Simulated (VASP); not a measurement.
# HfSnGeAu3 (P4/mmm) in VASP: single point with PBE

Aim: the single point of HfSnGeAu3 with PBE.

Everything below comes from runs of VASP 6.6.1. Logs are shortened: lines on timing, memory, paths and dates and some standing lists are left out, and cuts for length are marked.

## 1. The cell of the first run

It takes space group P4/mmm (No. 123, tetragonal). The conventional cell has a = 5.364 Å, b = 5.364 Å, c = 5.499 Å, α = 90.00°, β = 90.00°, γ = 90.00°. Within 3.5 Å of Hf (site symmetry 4/mmm) lie 6 Au at 2.68 to 2.75 Å. Sn (site symmetry 4/mmm) has 2 Ge at 2.75 Å within 3.6 Å. Within 3.5 Å of Ge (site symmetry 4/mmm) lie 4 Au at 2.68 Å and 2 Sn at 2.75 Å. Au (site symmetry mmm) has 2 Hf at 2.68 Å and 2 Ge at 2.68 Å within 3.5 Å. Au (site symmetry 4/mmm) has 2 Hf at 2.75 Å within 3.6 Å.

The cell was generated, and may not be a known phase.

## 2. Single point, PBE

Input file INCAR:

```
SYSTEM = HfSnGeAu3
PREC     = Accurate       ! precision mode
ENCUT    = 500            ! plane-wave cutoff, eV
EDIFF    = 1E-6           ! SCF threshold, eV
ISMEAR   = 0              ! smearing method
SIGMA    = 0.2            ! smearing width, eV
LREAL    = .FALSE.        ! projectors in reciprocal space
LASPH    = .TRUE.         ! aspherical terms in the spheres
NELM     = 120            ! most SCF steps
ALGO     = Normal         ! electronic algorithm
ISIF     = 2              ! what is computed and relaxed
LWAVE    = .FALSE.        ! write WAVECAR
LCHARG   = .TRUE.         ! write CHGCAR
GGA      = PE             ! functional
LELF     = .TRUE.         ! ELF
LVHAR    = .TRUE.       
NBANDS   = 44             ! bands
GGA_COMPAT= .FALSE.
```

Input file KPOINTS:

```
Automatic mesh
0
G
  3 3 3
  0 0 0
```

Input file POSCAR:

```
HfSnGeAu3
1.0
    5.3638235393      0.0000000000      0.0000000000
    0.0000000000      5.3638235393      0.0000000000
    0.0000000000      0.0000000000      5.4992650545
Hf Sn Ge Au
1 1 1 3
Direct
    0.5000000000      0.5000000000      0.5000000000
    0.0000000000      0.0000000000      0.0000000000
    0.0000000000      0.0000000000      0.5000000000
    0.0000000000      0.5000000000      0.5000000000
    0.5000000000      0.0000000000      0.5000000000
    0.5000000000      0.5000000000      0.0000000000
```

Potentials or basis: VASP PAW PBE potentials, release 64 (Hf_pv, Sn_d, Ge_d, Au).

Launch:

```sh
> cat potpaw_PBE.64/Hf_pv/POTCAR potpaw_PBE.64/Sn_d/POTCAR potpaw_PBE.64/Ge_d/POTCAR potpaw_PBE.64/Au/POTCAR > POTCAR
> mpirun -np 1 vasp_std > vasp.out
```

OUTCAR:

```text
SYSTEM = HfSnGeAu3
   PREC = Accurate
   ENCUT = 500
   EDIFF = 1E-6
   ISMEAR = 0
   LREAL = .FALSE.
   LASPH = .TRUE.
   NELM = 120
   ISIF = 2
   GGA = PE

 ion  position               nearest neighbor table
   1  0.500  0.500  0.500-   4 2.68   5 2.68   5 2.68   4 2.68   6 2.75   6 2.75
   2  0.000  0.000  0.000-   3 2.75   3 2.75
   3  0.000  0.000  0.500-   4 2.68   5 2.68   4 2.68   5 2.68   2 2.75   2 2.75
   4  0.000  0.500  0.500-   1 2.68   3 2.68   3 2.68   1 2.68
   5  0.500  0.000  0.500-   1 2.68   3 2.68   1 2.68   3 2.68
   6  0.500  0.500  0.000-   1 2.75   1 2.75

  LATTYP: Found a simple tetragonal cell.
 ALAT       =     5.3638235393
 C/A-ratio  =     1.0252509267

  Lattice vectors:

 A1 = (   5.3638235393,   0.0000000000,   0.0000000000)
 A2 = (   0.0000000000,   5.3638235393,   0.0000000000)
 A3 = (   0.0000000000,   0.0000000000,   5.4992650545)

Analysis of symmetry for initial positions (statically):
=====================================================================
 Subroutine PRICEL returns:
 Original cell was already a primitive cell.

 Routine SETGRP: Setting up the symmetry group for a
 simple tetragonal supercell.

 Subroutine GETGRP returns: Found 16 space group operations
 (whereof 16 operations were pure point group operations)
 out of a pool of 16 trial point group operations.

The static configuration has the point symmetry D_4h.

Analysis of symmetry for dynamics (positions and initial velocities):
=====================================================================
 Subroutine PRICEL returns:
 Original cell was already a primitive cell.

 Routine SETGRP: Setting up the symmetry group for a
 simple tetragonal supercell.

 Subroutine GETGRP returns: Found 16 space group operations
 (whereof 16 operations were pure point group operations)
 out of a pool of 16 trial point group operations.

The dynamic configuration has the point symmetry D_4h.

 Subroutine INISYM returns: Found 16 space group operations
 (whereof 16 operations are pure point group operations),
 and found     1 'primitive' translations

----------------------------------------------------------------------------------------

                                     Primitive cell

  volume of cell :     158.2172

  direct lattice vectors                    reciprocal lattice vectors
     5.363823539  0.000000000  0.000000000     0.186434172  0.000000000  0.000000000
     0.000000000  5.363823539  0.000000000     0.000000000  0.186434172  0.000000000
     0.000000000  0.000000000  5.499265055     0.000000000  0.000000000  0.181842481

  length of vectors
     5.363823539  5.363823539  5.499265055     0.186434172  0.186434172  0.181842481

  position of ions in fractional coordinates (direct lattice)
     0.500000000  0.500000000  0.500000000
     0.000000000  0.000000000  0.000000000
     0.000000000  0.000000000  0.500000000
     0.000000000  0.500000000  0.500000000
     0.500000000  0.000000000  0.500000000
     0.500000000  0.500000000  0.000000000

  ion indices of the primitive-cell ions
   primitive index   ion index
                 1           1
                 2           2
                 3           3
                 4           4
                 5           5
                 6           6

----------------------------------------------------------------------------------------

 KPOINTS: Automatic mesh

Automatic generation of k-mesh.
 Grid dimensions read from file:
 generate k-points for:    3    3    3

 Generating k-lattice:

  Cartesian coordinates                     Fractional coordinates (reciprocal lattice)
     0.062144724  0.000000000  0.000000000     0.333333333  0.000000000  0.000000000
     0.000000000  0.062144724  0.000000000     0.000000000  0.333333333  0.000000000
     0.000000000  0.000000000  0.060614160     0.000000000  0.000000000  0.333333333

  Length of vectors
     0.062144724  0.062144724  0.060614160

  Shift w.r.t. Gamma in fractional coordinates (k-lattice)
     0.000000000  0.000000000  0.000000000

 Subroutine IBZKPT returns following result:
 ===========================================

 Found      6 irreducible k-points:

 Following reciprocal coordinates:
            Coordinates               Weight
  0.000000  0.000000  0.000000      1.000000
  0.333333  0.000000  0.000000      4.000000
  0.333333  0.333333  0.000000      4.000000
  0.000000  0.000000  0.333333      2.000000
  0.333333  0.000000  0.333333      8.000000
  0.333333  0.333333  0.333333      8.000000
   k-points           NKPTS =      6   k-points in BZ     NKDIM =      6   number of bands    NBANDS=     44
   number of dos      NEDOS =    301   number of ions     NIONS =      6
   total plane-waves  NPLWV =  64000
   dimension x,y,z NGX =    40 NGY =   40 NGZ =   40
   dimension x,y,z NGXF=    80 NGYF=   80 NGZF=   80
   ions per type =               1   1   1   3
   NGX,Y,Z   is equivalent  to a cutoff of  12.40, 12.40, 12.09 a.u.
   NGXF,Y,Z  is equivalent  to a cutoff of  24.80, 24.80, 24.18 a.u.
 SYSTEM =  HfSnGeAu3
   PREC   = accura    normal or accurate (medium, high low for compatibility)
   ISTART =      0    job   : 0-new  1-cont  2-samecut
   ICHARG =      2    charge: 1-file 2-atom 10-const
   ISPIN  =      1    spin polarized calculation?
   LNONCOLLINEAR =      F non collinear calculations
   LSORBIT =      F    spin-orbit coupling
   LASPH  =      T    aspherical Exc in radial PAW
   ENCUT  =  500.0 eV  36.75 Ry    6.06 a.u.   9.78  9.78 10.03*2*pi/ulx,y,z
   NELM   =    120;   NELMIN=  2; NELMDL= -5     # of ELM steps
   EDIFF  = 0.1E-05   stopping-criterion for ELM
   LREAL  =      F    real-space projection
   EDIFFG = 0.1E-04   stopping-criterion for IOM
   NSW    =      0    number of steps for IOM
   IBRION =     -1    ionic relax: 0-MD 1-quasi-New 2-CG
   NFREE  =      0    steps in history (QN), initial steepest desc. (CG)
   ISIF   =      2    stress and relaxation
   ISYM   =      2    0-nonsym 1-usesym 2-fastsym
   POTIM  = 0.5000    time-step for ionic-motion
   TEBEG  =    0.0;   TEEND  =   0.0 temperature during run
   PSTRESS=    0.0 pullay stress
   NELECT =      71.0000    total number of electrons
   NUPDOWN=      -1.0000    fix difference up-down
   EMIN   =  10.00;   EMAX   =-10.00  energy-range for DOS
   EFERMI =   0.00;   METHOD = LEGACY
   ISMEAR =     0;   SIGMA  =   0.20  broadening in eV -4-tet -1-fermi 0-gaus
   EFERMI_NEDOS =   21; number of points for ismear=-14 and -15
   IALGO  =     38    algorithm
   IMIX   =      4    mixing-type and parameters
     AMIX     =   0.40;   BMIX     =  1.00
     AMIX_MAG =   1.60;   BMIX_MAG =  1.00
  volume/ion in A,a.u.               =      26.37       177.95
  Fermi-wavevector in a.u.,A,eV,Ry     =   1.253362  2.368510 21.373603  1.570915
  Thomas-Fermi vector in A             =   2.387218
   LORBIT       =      0    0 simple, 1 ext, 2 COOP (PROOUT), +10 PAW based schemes
   GGA     = PE    functional components
   LHFCALC =     F    Hartree Fock is set to
   AEXX    =    0.0000 exact exchange contribution
   IVDW    =     0    specifies the selected vdW correction
   LEPSILON=     F    determine dielectric tensor
   LRPA    =     F    only Hartree local field effects (RPA)
 non-spin polarized calculation
 Gauss-broadening in eV      SIGMA  =   0.20
  energy-cutoff  :      500.00
  volume of cell :      158.22
 maximum number of plane-waves:      4032
 NGX is ok and might be reduce to    40

 number of electron      70.9999987 magnetization

 Free energy of the ion-electron system (eV)
  ---------------------------------------------------
  ext. energy  EPLUGINS =         0.00000000
  ---------------------------------------------------
  free energy    TOTEN  =       -25.98264535 eV

  energy without entropy =      -25.87459013  energy(sigma->0) =      -25.92861774

 E-fermi :   5.1923     XC(G=0): -10.0355

 val. band max:        5.1727234454   @ k =   0.3333   0.0000   0.3333
 cond. band min:       5.1960394956   @ k =   0.3333   0.3333   0.3333
 fundamental gap:      0.0233160501
 Fermi energy:         5.1922763377

 k-point     1 :       0.0000    0.0000    0.0000
  band No.  band energies     occupation
      1     -26.8704      2.00000
      2     -26.8704      2.00000
      3     -26.7355      2.00000
      4     -19.8421      2.00000
      5     -19.7879      2.00000
      6     -19.7879      2.00000
[... 36 lines left out ...]
     43       8.3384      0.00000
     44       8.3384      0.00000

 k-point     2 :       0.3333    0.0000    0.0000
  band No.  band energies     occupation
      1     -26.8884      2.00000
      2     -26.8708      2.00000
      3     -26.7359      2.00000
      4     -19.8412      2.00000
      5     -19.7878      2.00000
      6     -19.7876      2.00000
[... 36 lines left out ...]
     43       7.7117      0.00000
     44       8.6489      0.00000

 k-point     3 :       0.3333    0.3333    0.0000
  band No.  band energies     occupation
      1     -26.8888      2.00000
      2     -26.8887      2.00000
      3     -26.7363      2.00000
      4     -19.8403      2.00000
      5     -19.7876      2.00000
      6     -19.7876      2.00000
[... 36 lines left out ...]
     43       8.3038      0.00000
     44       8.7182      0.00000

 k-point     4 :       0.0000    0.0000    0.3333
  band No.  band energies     occupation
      1     -26.8706      2.00000
      2     -26.8706      2.00000
      3     -26.7470      2.00000
      4     -19.8334      2.00000
      5     -19.7869      2.00000
      6     -19.7869      2.00000
[... 36 lines left out ...]
     43       8.7925      0.00000
     44       9.2600      0.00000

 k-point     5 :       0.3333    0.0000    0.3333
  band No.  band energies     occupation
      1     -26.8886      2.00000
      2     -26.8710      2.00000
      3     -26.7473      2.00000
      4     -19.8325      2.00000
      5     -19.7869      2.00000
      6     -19.7866      2.00000
[... 36 lines left out ...]
     43       8.3156      0.00000
     44       8.3540      0.00000

 k-point     6 :       0.3333    0.3333    0.3333
  band No.  band energies     occupation
      1     -26.8890      2.00000
      2     -26.8890      2.00000
      3     -26.7477      2.00000
      4     -19.8316      2.00000
      5     -19.7866      2.00000
      6     -19.7866      2.00000
[... 36 lines left out ...]
     43       8.6391      0.00000
     44       9.1614      0.00000

------------------------ aborting loop because EDIFF is reached ----------------------------------------

  FORCE on cell =-STRESS in cart. coord.  units (eV):
  Direction    XX          YY          ZZ          XY          YZ          ZX
  --------------------------------------------------------------------------------------
  -------------------------------------------------------------------------------------
  Total       -0.3777947     -0.3777947     -0.3276578      0.0000000     -0.0000000      0.0000000
  in kB       -3.8257174     -3.8257174     -3.3180086      0.0000000     -0.0000000      0.0000000
  external PRESSURE =      -3.6564811 kB  Pullay stress =       0.0000000 kB

 VOLUME and BASIS-vectors are now :
 -----------------------------------------------------------------------------
  energy-cutoff  :      500.00
  volume of cell :      158.22
      direct lattice vectors                 reciprocal lattice vectors
     5.363823539  0.000000000  0.000000000     0.186434172  0.000000000  0.000000000
     0.000000000  5.363823539  0.000000000     0.000000000  0.186434172  0.000000000
     0.000000000  0.000000000  5.499265055     0.000000000  0.000000000  0.181842481

 POSITION                                       TOTAL-FORCE (eV/Angst)
 -----------------------------------------------------------------------------------
      2.68191      2.68191      2.74963         0.000000      0.000000      0.000000
      0.00000      0.00000      0.00000         0.000000      0.000000      0.000000
      0.00000      0.00000      2.74963         0.000000      0.000000      0.000000
      0.00000      2.68191      2.74963         0.000000      0.000000      0.000000
      2.68191      0.00000      2.74963         0.000000      0.000000      0.000000
      2.68191      2.68191      0.00000         0.000000      0.000000      0.000000
 -----------------------------------------------------------------------------------
    total drift:                               -0.000000     -0.000000     -0.000000

  FREE ENERGIE OF THE ION-ELECTRON SYSTEM (eV)
  ---------------------------------------------------
  free  energy   TOTEN  =       -25.9826453533 eV

  energy  without entropy=      -25.8745901340  energy(sigma->0) =      -25.92861774
```

It took 50 s on 1 thread of Intel Xeon (Emerald Rapids), shared host; peak memory 0.27 GiB.

What came out:

| Item | Value |
| --- | --- |
| Free energy | -25.9826 eV |
| Pressure | -0.4 GPa |
| Band gap on the k mesh | zero (an odd number of electrons rules out a gap without spin polarisation) |

Caveat: the k points lie up to 0.39 Å⁻¹ apart, too coarse for converged energies and pressures of a metal; spin-orbit coupling is left out, which moves the levels of the heavy elements.

The gap in the log of VASP goes by the Fermi energy; the results here count the filled bands.